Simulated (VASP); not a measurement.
# WS2 in VASP: single point with PBEsol+D3(BJ)

Aim: the single point of WS2 with PBEsol+D3(BJ).

All numbers are computed with VASP 6.6.1; they aren't measurements. Logs are shortened: lines on timing, memory, paths and dates and some standing lists are left out, and cuts for length are marked.

### Step 1. The cell of the first run

The cell holds a slab with vacuum, 3 atoms: a = 3.150 Å, b = 3.150 Å, c = 24.540 Å, α = 90.00°, β = 90.00°, γ = 120.00°.

### Step 2. Single point, PBEsol+D3(BJ)

Input file INCAR:

```
PREC     = Accurate       # precision mode
ENCUT    = 400            # plane-wave cutoff, eV
EDIFF    = 1E-6           # SCF threshold, eV
ISMEAR   = 0              # smearing method
SIGMA    = 0.04           # smearing width, eV
LREAL    = F              # projectors in reciprocal space
LASPH    = T              # aspherical terms in the spheres
NELM     = 120            # most SCF steps
ALGO     = Normal         # electronic algorithm
ISIF     = 2              # what is computed and relaxed
LWAVE    = F              # write WAVECAR
LCHARG   = F              # write CHGCAR
LDIPOL   = T            
IDIPOL   = 3            
DIPOL    = 0.5 0.5 0.379
GGA      = PS             # functional
IVDW     = 12             # dispersion correction
NBANDS   = 20             # bands
GGA_COMPAT= F            
NELMDL   = -8
```

Input file KPOINTS:

```
Automatic mesh
0
Gamma
  12 12 1
```

Input file POSCAR:

```
WS2
1.0
    3.1497305577      0.0000000000      0.0000000000
   -1.5748652788      2.7277466780      0.0000000000
    0.0000000000      0.0000000000     24.5400000000
S W
2 1
Direct
    0.6666666667      0.3333333333      0.3156996508
    0.6666666667      0.3333333333      0.4428561333
    0.3333333333      0.6666666667      0.3794000029
```

Potentials or basis: VASP PAW PBE potentials, release 64 (S, W_sv).

Command:

```sh
cat potpaw_PBE.64/S/POTCAR potpaw_PBE.64/W_sv/POTCAR > POTCAR
mpirun -np 1 vasp_std > vasp.out
```

OUTCAR:

```text
PREC = Accurate
   ENCUT = 400
   EDIFF = 1E-6
   ISMEAR = 0
   LREAL = F
   LASPH = T
   NELM = 120
   ISIF = 2
   GGA = PS
   IVDW = 12
   NELMDL = -8
 IVDW          = 12

 ion  position               nearest neighbor table
   1  0.667  0.333  0.316-   3 2.40   3 2.40   3 2.40
   2  0.667  0.333  0.443-   3 2.39   3 2.39   3 2.39
   3  0.333  0.667  0.379-   2 2.39   2 2.39   2 2.39   1 2.40   1 2.40   1 2.40

  LATTYP: Found a hexagonal cell.
 ALAT       =     3.1497305577
 C/A-ratio  =     7.7911426233

  Lattice vectors:

 A1 = (   3.1497305577,   0.0000000000,   0.0000000000)
 A2 = (  -1.5748652788,   2.7277466780,   0.0000000000)
 A3 = (   0.0000000000,   0.0000000000,  24.5400000000)

Analysis of symmetry for initial positions (statically):
=====================================================================
 Subroutine PRICEL returns:
 Original cell was already a primitive cell.

 Routine SETGRP: Setting up the symmetry group for a
 hexagonal supercell.

 Subroutine GETGRP returns: Found  6 space group operations
 (whereof  6 operations were pure point group operations)
 out of a pool of 24 trial point group operations.

The static configuration has the point symmetry C_3v.

Analysis of symmetry for dynamics (positions and initial velocities):
=====================================================================
 Subroutine PRICEL returns:
 Original cell was already a primitive cell.

 Routine SETGRP: Setting up the symmetry group for a
 hexagonal supercell.

 Subroutine GETGRP returns: Found  6 space group operations
 (whereof  6 operations were pure point group operations)
 out of a pool of 24 trial point group operations.

The dynamic configuration has the point symmetry C_3v.

 Subroutine INISYM returns: Found  6 space group operations
 (whereof  6 operations are pure point group operations),
 and found     1 'primitive' translations

----------------------------------------------------------------------------------------

                                     Primitive cell

  volume of cell :     210.8395

  direct lattice vectors                    reciprocal lattice vectors
     3.149730558  0.000000000  0.000000000     0.317487474  0.183301479  0.000000000
    -1.574865279  2.727746678  0.000000000     0.000000000  0.366602958  0.000000000
     0.000000000  0.000000000 24.540000000     0.000000000  0.000000000  0.040749796

  length of vectors
     3.149730558  3.149730558 24.540000000     0.366602958  0.366602958  0.040749796

  position of ions in fractional coordinates (direct lattice)
     0.666666667  0.333333333  0.315699651
     0.666666667  0.333333333  0.442856133
     0.333333333  0.666666667  0.379400003

  ion indices of the primitive-cell ions
   primitive index   ion index
                 1           1
                 2           2
                 3           3

----------------------------------------------------------------------------------------

 KPOINTS: Automatic mesh

Automatic generation of k-mesh.
 Grid dimensions read from file:
 generate k-points for:   12   12    1

 Generating k-lattice:

  Cartesian coordinates                     Fractional coordinates (reciprocal lattice)
     0.026457290  0.015275123  0.000000000     0.083333333  0.000000000  0.000000000
     0.000000000  0.030550246  0.000000000     0.000000000  0.083333333  0.000000000
     0.000000000  0.000000000  0.040749796     0.000000000  0.000000000  1.000000000

  Length of vectors
     0.030550246  0.030550246  0.040749796

  Shift w.r.t. Gamma in fractional coordinates (k-lattice)
     0.000000000  0.000000000  0.000000000

 Subroutine IBZKPT returns following result:
 ===========================================

 Found     19 irreducible k-points:

 Following reciprocal coordinates:
            Coordinates               Weight
  0.000000  0.000000  0.000000      1.000000
  0.083333  0.000000  0.000000      6.000000
  0.166667  0.000000  0.000000      6.000000
  0.250000  0.000000  0.000000      6.000000
  0.333333 -0.000000  0.000000      6.000000
  0.416667  0.000000  0.000000      6.000000
[... 11 lines left out ...]
  0.333333  0.250000  0.000000     12.000000
  0.333333  0.333333  0.000000      2.000000
   k-points           NKPTS =     19   k-points in BZ     NKDIM =     19   number of bands    NBANDS=     20
   number of dos      NEDOS =    301   number of ions     NIONS =      3
   total plane-waves  NPLWV =  92160
   dimension x,y,z NGX =    24 NGY =   24 NGZ =  160
   dimension x,y,z NGXF=    48 NGYF=   48 NGZF=  320
   ions per type =               2   1
   NGX,Y,Z   is equivalent  to a cutoff of  12.67, 12.67, 10.84 a.u.
   NGXF,Y,Z  is equivalent  to a cutoff of  25.33, 25.33, 21.68 a.u.
 SYSTEM =  unknown system
   PREC   = accura    normal or accurate (medium, high low for compatibility)
   ISTART =      0    job   : 0-new  1-cont  2-samecut
   ICHARG =      2    charge: 1-file 2-atom 10-const
   ISPIN  =      1    spin polarized calculation?
   LNONCOLLINEAR =      F non collinear calculations
   LSORBIT =      F    spin-orbit coupling
   LASPH  =      T    aspherical Exc in radial PAW
   ENCUT  =  400.0 eV  29.40 Ry    5.42 a.u.   5.14  5.14 40.02*2*pi/ulx,y,z
   NELM   =    120;   NELMIN=  2; NELMDL= -8     # of ELM steps
   EDIFF  = 0.1E-05   stopping-criterion for ELM
   LREAL  =      F    real-space projection
[... 7 lines left out ...]
   TEBEG  =    0.0;   TEEND  =   0.0 temperature during run
   PSTRESS=    0.0 pullay stress
   NELECT =      26.0000    total number of electrons
   NUPDOWN=      -1.0000    fix difference up-down
   EMIN   =  10.00;   EMAX   =-10.00  energy-range for DOS
   EFERMI =   0.00;   METHOD = LEGACY
   ISMEAR =     0;   SIGMA  =   0.04  broadening in eV -4-tet -1-fermi 0-gaus
   EFERMI_NEDOS =   21; number of points for ismear=-14 and -15
   IALGO  =     38    algorithm
   IMIX   =      4    mixing-type and parameters
     AMIX     =   0.40;   BMIX     =  1.00
     AMIX_MAG =   1.60;   BMIX_MAG =  1.00
  volume/ion in A,a.u.               =      70.28       474.27
  Fermi-wavevector in a.u.,A,eV,Ry     =   0.814858  1.539858  9.034181  0.663994
  Thomas-Fermi vector in A             =   1.924841
   LORBIT       =      0    0 simple, 1 ext, 2 COOP (PROOUT), +10 PAW based schemes
   GGA     = PS    functional components
   LHFCALC =     F    Hartree Fock is set to
   AEXX    =    0.0000 exact exchange contribution
   IVDW    =    12    specifies the selected vdW correction
   LEPSILON=     F    determine dielectric tensor
   LRPA    =     F    only Hartree local field effects (RPA)
 non-spin polarized calculation
 Gauss-broadening in eV      SIGMA  =   0.04
  energy-cutoff  :      400.00
  volume of cell :      210.84
 maximum number of plane-waves:      3855
 NGX is ok and might be reduce to    24
   NGX = 11   NGY = 11   NGZ = 81

 dipolmoment           0.000000      0.000000     -0.000056 electrons x Angstroem

 number of electron      25.9999996 magnetization

 dipolmoment           0.000000      0.000000      0.000177 electrons x Angstroem

 Free energy of the ion-electron system (eV)
  ---------------------------------------------------
  ext. energy  EPLUGINS =         0.00000000
  ---------------------------------------------------
  free energy    TOTEN  =       -25.24667224 eV

  energy without entropy =      -25.24667224  energy(sigma->0) =      -25.24667224

 E-fermi :  -2.3894     XC(G=0):  -3.1950

 val. band max:       -2.5766064595   @ k =   0.3333   0.3333   0.0000
 cond. band min:      -0.6680935127   @ k =   0.3333   0.3333   0.0000
 fundamental gap:      1.9085129468
 Fermi energy:        -2.3893792999

 k-point     1 :       0.0000    0.0000    0.0000
  band No.  band energies     occupation
      1     -76.4758      2.00000
      2     -40.7528      2.00000
      3     -40.5642      2.00000
      4     -40.5642      2.00000
      5     -17.4716      2.00000
      6     -15.7547      2.00000
[... 12 lines left out ...]
     19       2.8626      0.00000
     20       3.0675      0.00000

 k-point     2 :       0.0833    0.0000    0.0000
  band No.  band energies     occupation
      1     -76.4744      2.00000
      2     -40.7481      2.00000
      3     -40.5901      2.00000
      4     -40.5702      2.00000
      5     -17.3507      2.00000
      6     -15.7111      2.00000
[... 12 lines left out ...]
     19       3.0032      0.00000
     20       3.3658      0.00000

 k-point     3 :       0.1667    0.0000    0.0000
  band No.  band energies     occupation
      1     -76.4708      2.00000
      2     -40.7353      2.00000
      3     -40.6604      2.00000
      4     -40.5865      2.00000
      5     -17.0062      2.00000
      6     -15.5870      2.00000
[... 12 lines left out ...]
     19       3.4122      0.00000
     20       3.8702      0.00000

 k-point     4 :       0.2500    0.0000    0.0000
  band No.  band energies     occupation
      1     -76.4659      2.00000
      2     -40.7550      2.00000
      3     -40.7177      2.00000
      4     -40.6087      2.00000
      5     -16.4933      2.00000
      6     -15.4043      2.00000
[... 12 lines left out ...]
     19       4.0443      0.00000
     20       4.5216      0.00000

 k-point     5 :       0.3333   -0.0000    0.0000
  band No.  band energies     occupation
      1     -76.4610      2.00000
      2     -40.8481      2.00000
      3     -40.7000      2.00000
      4     -40.6308      2.00000
      5     -15.9105      2.00000
      6     -15.2029      2.00000
[... 12 lines left out ...]
     19       4.7025      0.00000
     20       4.8680      0.00000
[... 238 lines left out ...]
      6     -14.8930      2.00000
[... 12 lines left out ...]
     19       6.1542      0.00000
     20       6.7588      0.00000

 k-point    17 :       0.2500    0.2500    0.0000
  band No.  band energies     occupation
      1     -76.4561      2.00000
      2     -40.8708      2.00000
      3     -40.7244      2.00000
      4     -40.6823      2.00000
      5     -15.2456      2.00000
      6     -14.9474      2.00000
[... 12 lines left out ...]
     19       5.5467      0.00000
     20       5.9866      0.00000

 k-point    18 :       0.3333    0.2500    0.0000
  band No.  band energies     occupation
      1     -76.4543      2.00000
      2     -40.8752      2.00000
      3     -40.7622      2.00000
      4     -40.6759      2.00000
      5     -14.9699      2.00000
      6     -14.8412      2.00000
[... 12 lines left out ...]
     19       5.2637      0.00000
     20       6.6187      0.00000

 k-point    19 :       0.3333    0.3333    0.0000
  band No.  band energies     occupation
      1     -76.4536      2.00000
      2     -40.8456      2.00000
      3     -40.8077      2.00000
      4     -40.6735      2.00000
      5     -14.8697      2.00000
      6     -14.7954      2.00000
[... 12 lines left out ...]
     19       4.6094      0.00000
     20       6.8064      0.00000

------------------------ aborting loop because EDIFF is reached ----------------------------------------

 vacuum level on the upper side and lower side of the slab       (xc-potential included)        -0.006        -0.009

 Edisp (eV)   -0.74543

 E8    (eV) :    -0.5024

  FORCE on cell =-STRESS in cart. coord.  units (eV):
  Direction    XX          YY          ZZ          XY          YZ          ZX
  --------------------------------------------------------------------------------------
  -------------------------------------------------------------------------------------
  Total      -0.72276    -0.72276     0.21342    -0.00000     0.00000     0.00000
  in kB      -5.49226    -5.49226     1.62180    -0.00000     0.00000     0.00000
  external pressure =       -3.12 kB  Pullay stress =        0.00 kB

 VOLUME and BASIS-vectors are now :
 -----------------------------------------------------------------------------
  energy-cutoff  :      400.00
  volume of cell :      210.84
      direct lattice vectors                 reciprocal lattice vectors
     3.149730558  0.000000000  0.000000000     0.317487474  0.183301479  0.000000000
    -1.574865279  2.727746678  0.000000000     0.000000000  0.366602958  0.000000000
     0.000000000  0.000000000 24.540000000     0.000000000  0.000000000  0.040749796

 POSITION                                       TOTAL-FORCE (eV/Angst)
 -----------------------------------------------------------------------------------
      1.57487      0.90925      7.74727        -0.000000     -0.000000     -0.026958
      1.57487      0.90925     10.86769        -0.000000      0.000000      0.128537
     -0.00000      1.81850      9.31048         0.000000     -0.000000     -0.101579
 -----------------------------------------------------------------------------------
    total drift:                               -0.000000     -0.000000     -0.000035

  FREE ENERGIE OF THE ION-ELECTRON SYSTEM (eV)
  ---------------------------------------------------
  free  energy   TOTEN  =       -25.9920978700 eV

  energy  without entropy=      -25.9920978700  energy(sigma->0) =      -25.99209787

 vacuum level on the upper side and lower side of the slab         3.139         3.135
```

Run time: 89 s. Hardware: 1 thread of Intel Xeon 8481C, shared host; peak memory 0.31 GiB.

Results:

```
Free energy                : -25.9921 eV
Largest force              : 0.129 eV/Å
Band gap on the k mesh     : 1.91 eV
Dispersion energy per atom : -0.248 eV
```

Forces in eV/Å, atoms in the order of the input:
```
S    0.000  0.000 -0.027
S    0.000  0.000  0.129
W    0.000  0.000 -0.102
```

Levels at points of the mesh, in eV from the valence-band top:
```
           k point  band 9  band 10  band 11  band 12  band 13  band 14  band 15  band 16  band 17  band 18
(0.00, 0.00, 0.00)   -2.89    -2.16    -1.60    -1.60    -0.09     2.99     2.99     3.19     3.19     5.12
(0.50, 0.00, 0.00)   -4.52    -3.46    -2.16    -1.21    -0.96     2.99     3.43     4.11     4.89     5.17
```

Caveat: the PAW data sets were made with another functional, which shifts forces and pressure a little; spin-orbit coupling is left out, which moves the levels of the heavy elements.
